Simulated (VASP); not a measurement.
Input of a VASP 6.6.1 run:

INCAR

```
SYSTEM = Hf4H3
PREC     = Accurate       ! precision mode
ENCUT    = 500            ! plane-wave cutoff, eV
EDIFF    = 1E-6           ! SCF threshold, eV
ISMEAR   = 0              ! smearing method
SIGMA    = 0.2            ! smearing width, eV
LREAL    = .FALSE.        ! projectors in reciprocal space
LASPH    = .TRUE.         ! aspherical terms in the spheres
NELM     = 120            ! most SCF steps
ALGO     = Normal         ! electronic algorithm
ISIF     = 2              ! what is computed and relaxed
LWAVE    = .FALSE.        ! write WAVECAR
LCHARG   = .FALSE.        ! write CHGCAR
GGA      = PE             ! functional
NBANDS   = 30             ! bands
GGA_COMPAT= .FALSE.
```

File KPOINTS:

```
regular mesh
0
G
  3 3 5
  0 0 0
```

The input POSCAR:

```
Hf4H3
1.0
    3.1594887346     -4.6356959798      0.0000000000
    3.1594887346      4.6356959798      0.0000000000
    0.0000000000      0.0000000000      3.1691648221
Hf H
4 3
Direct
    0.2523060173      0.2523060173      0.5000000000
    0.7476939827      0.7476939827      0.5000000000
    0.7460084332      0.2539915668      0.0000000000
    0.2539915668      0.7460084332      0.0000000000
    0.5000000000      0.0000000000      0.5000000000
    0.0000000000      0.5000000000      0.5000000000
    0.0000000000      0.0000000000      0.0000000000
```

Potentials or basis: VASP PAW PBE potentials, release 64 (Hf_pv, H).

Launch:

```console
$ cat potpaw_PBE.64/Hf_pv/POTCAR potpaw_PBE.64/H/POTCAR > POTCAR
$ mpirun -np 1 vasp_std > vasp.out
```

(1) What does it give for the band gap on the k mesh?

(2) Estimate the pressure.

(3) Predict the largest force.

Results:

(1) zero (an odd number of electrons rules out a gap without spin polarisation).

(2) -0.6 GPa.

(3) 0.026 eV/Å.

Caveat: the k points lie up to 0.40 Å⁻¹ apart, too coarse for converged energies and pressures of a metal; spin-orbit coupling is left out, which moves the levels of the heavy elements; an odd number of electrons without spin polarisation forces a metal; a magnetic or distorted state may lie lower.

The PBE single point behind this (7 atoms in its input) took 22 s of wall time on one MPI rank of Intel Xeon 8481C. The host was shared with other jobs.
